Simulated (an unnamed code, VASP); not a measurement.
# Na: VASP beside the unnamed code

```
CELL_PARAMETERS angstrom
3.77242 0.00000 0.00000
-1.88621 3.26701 0.00000
0.00000 0.00000 6.16068
ATOMIC_POSITIONS crystal
Na 0.33333 0.66667 0.25000
Na 0.66667 0.33333 0.75000
```

Alike in both runs: task single point; functional RPBE; k mesh 11 × 11 × 6; occupations fermi-dirac, width 0.1 eV; no spin polarisation.

|  | VASP | unnamed code |
| --- | --- | --- |
| version | VASP 6.6.1 | unnamed code |
| potentials or method | VASP PAW PBE potentials, release 64 (Na_pv) | plane waves (420 eV) with PAW, scalar-relativistic |
| plane-wave cutoff (eV) | 520 | 420 |
| valence electrons in the cell | 14 | 18 |

|  | VASP | unnamed code | unnamed code less VASP |
| --- | --- | --- | --- |
| pressure (GPa) | 0.4 | 0.3 | -0.03 |
| traceless stress, the component that is largest in VASP (GPa) | 0.10 | 0.10 | -0.001 |

VASP's potentials were made for PBE, not for RPBE. The functional is the same, so the differences come from potentials, cutoffs and numerics. VASP's potentials hold 14 valence electrons a cell and the unnamed code's 18, so a difference there can come from the potentials and not from the codes.

Cost of the runs:

- unnamed code: 1.7 s of wall time on 2 threads of an Arm Neoverse V2.

Each run was timed once on a host shared with other jobs, which can slow it. A run may also have computed things that aren't shown. The unnamed code was a development build.
